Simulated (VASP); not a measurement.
A run of VASP 6.6.1:

INCAR

```
PREC     = Accurate       # precision mode
ENCUT    = 520            # plane-wave cutoff, eV
EDIFF    = 1E-6           # SCF threshold, eV
ISMEAR   = -1             # smearing method
SIGMA    = 0.1            # smearing width, eV
LREAL    = False          # projectors in reciprocal space
LASPH    = True           # aspherical terms in the spheres
NELM     = 80             # most SCF steps
ALGO     = Normal         # electronic algorithm
ISIF     = 2              # what is computed and relaxed
LWAVE    = False          # write WAVECAR
LCHARG   = False          # write CHGCAR
LDIPOL   = True         
IDIPOL   = 3            
DIPOL    = 0.5 0.5 0.500
GGA      = PE             # functional
NBANDS   = 36             # bands
```

KPOINTS

```
Automatic mesh
0
Gamma
  13 13 1
```

Contents of POSCAR:

```
Ta
1.0
    2.8752873616      0.0000000000      0.0000000000
   -0.9584291205      2.7108469216      0.0000000000
    0.0000000000      0.0000000000     25.3906000000
Ta
5
Direct
    0.0000000000      0.0000000000      0.3150762646
    0.5000000000      0.5000000000      0.4075381320
    0.0000000000      0.0000000000      0.5000000000
    0.5000000000      0.5000000000      0.5924618680
    0.0000000000      0.0000000000      0.6849237354
```

Potentials or basis: VASP PAW PBE potentials, release 64 (Ta_pv).

Launch:

```bash
$ cat potpaw_PBE.64/Ta_pv/POTCAR > POTCAR
$ mpirun -np 1 vasp_std > vasp.out
```

Hardware: 1 thread of Intel(R) Xeon(R) Platinum 8488C (Sapphire Rapids) (shared host).

**Question.** How long does it take, and how much memory?

**Answer.** Run time: 6.4 min on 1 thread of Intel(R) Xeon(R) Platinum 8488C (Sapphire Rapids), on a shared host, peak memory 0.46 GiB. Counts: scf iterations 26, k points 49.
